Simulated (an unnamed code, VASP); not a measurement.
**WS2 in VASP and in the unnamed code**

File INCAR:

```
PREC = Accurate
ENCUT = 520
EDIFF = 1E-7
ISMEAR = 0
SIGMA = 0.05
LREAL = False
LASPH = True
NELM = 60
ALGO = Normal
ISIF = 2
LWAVE = False
LCHARG = True
GGA = PS
IVDW = 12
LELF = True
LVHAR = True
NBANDS = 20
```

The input KPOINTS:

```
Automatic mesh
0
Gamma
  12 12 12
```

Contents of POSCAR:

```
WS2
1.0
    1.4295468470      0.8253492569      6.9579065886
   -1.4295468470      0.8253492569      6.9579065886
    0.0000000000     -1.6506985139      6.9579065886
W S
1 2
Direct
    0.9993606434      0.9993606434      0.9993606434
    0.7554860797      0.7554860797      0.7554860797
    0.5764532769      0.5764532769      0.5764532769
```

Input for the unnamed code:

```yaml
crystal:
  lattice:
    - [1.429546847, 0.8253492569, 6.9579065886]
    - [-1.429546847, 0.8253492569, 6.9579065886]
    - [0.0, -1.6506985139, 6.9579065886]
  atoms:
    - { symbol: W, position: [0.9993606434, 0.9993606434, 0.9993606434] }
    - { symbol: S, position: [0.7554860797, 0.7554860797, 0.7554860797] }
    - { symbol: S, position: [0.5764532769, 0.5764532769, 0.5764532769] }
basis:
  ecutwfc: 420
kpoints:
  mp_grid: { grid: [12, 12, 12] }
hamiltonian:
  xc: pbesol
  dispersion: d3bj
scf:
  occupations: { method: gaussian, width: 0.05 }
output:
  forces: true
  stress: true
  eigenvalues: true
  write_density: true
  write_potential: true
  elf: true
  volumetric_format: npy
```

Alike in both runs: task single point; functional PBEsol; dispersion D3(BJ); k mesh 12 × 12 × 12; occupations gaussian, width 0.05 eV; no spin polarisation.

|  | VASP | unnamed code |
| --- | --- | --- |
| version | VASP 6.6.1 | unnamed code |
| potentials or method | VASP PAW PBE potentials, release 64 (W_sv, S) | scalar-relativistic, plane waves, PAW |
| plane-wave cutoff (eV) | 520 | 420 |
| valence electrons in the cell | 26 | 26 |

|  | VASP | unnamed code | unnamed code less VASP |
| --- | --- | --- | --- |
| gap on the k mesh at the Fermi level (eV) | none | none | - |
| pressure (GPa) | -0.1 | -0.4 | -0.24 |
| traceless stress, the component that is largest in VASP (GPa) | -40.05 | -39.92 | +0.129 |
| rms of the force components (eV/Å) | 1.385 | 1.392 | +0.0071 |

VASP's potentials were made for PBE, not for PBEsol. Atom by atom the forces differ by 0.007 eV/Å (rms over components). A gap of «none» marks a metal or a gap that the smearing closes.

Spin-orbit coupling is off throughout.

Time and hardware:

|  | VASP | unnamed code |
| --- | --- | --- |
| wall time | not given | 23 s |
| run on | 1 core | 1 thread |
| processor | AMD EPYC 9R45 (Zen 5) | AMD EPYC 7R43 (Zen 3) |
| launch command | `mpirun -np 1 vasp_std > vasp.out` | `dft run input.yaml --threads 1 --pin off --max-ram 2560MiB --backend cpu --events-out ev --progress --plain --runs-dir out` |

Each time is that of a single run on a shared host, so it is rough. A time includes anything else that the run computed. The unnamed code was a development build.
